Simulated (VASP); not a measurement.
A run of VASP 6.6.1:

INCAR

```
SYSTEM = Nb3Sn2S2
PREC = Accurate
ENCUT = 500
EDIFF = 1E-6
ISMEAR = 0
SIGMA = 0.15
LREAL = .FALSE.
LASPH = .TRUE.
NELM = 120
ALGO = Normal
ISIF = 2
LWAVE = .FALSE.
LCHARG = .FALSE.
GGA = PE
NBANDS = 48
GGA_COMPAT = .FALSE.
```

KPOINTS

```
Automatic mesh
0
G
  3 3 2
  0 0 0
```

POSCAR

```
Nb3Sn2S2
1.0
    5.6191680944      0.0000000000      0.0000000000
   -2.8095840472      4.8663423179      0.0000000000
    0.0000000000      0.0000000000      5.7331091519
Nb Sn S
3 2 2
Direct
    0.5000000000      0.0000000000      0.0000000000
    0.0000000000      0.5000000000      0.0000000000
    0.5000000000      0.5000000000      0.0000000000
    0.0000000000      0.0000000000      0.2459458549
    0.0000000000      0.0000000000      0.7540541451
    0.3333333333      0.6666666667      0.3334058507
    0.6666666667      0.3333333333      0.6665941493
```

Potentials or basis: VASP PAW PBE potentials, release 64 (Nb_sv, Sn_d, S).

Run with:

```console
$ cat potpaw_PBE.64/Nb_sv/POTCAR potpaw_PBE.64/Sn_d/POTCAR potpaw_PBE.64/S/POTCAR > POTCAR
$ mpirun -np 1 vasp_std > vasp.out
```

Hardware: 1 thread of Intel(R) Xeon(R) Processor (Emerald Rapids), on a shared host.

Problem. How long does it take, and how much memory?

Solution. Run time: 92 s on 1 thread of Intel(R) Xeon(R) Processor (Emerald Rapids), on a shared host, peak memory 0.26 GiB. Counts: scf iterations 14, k points 6.
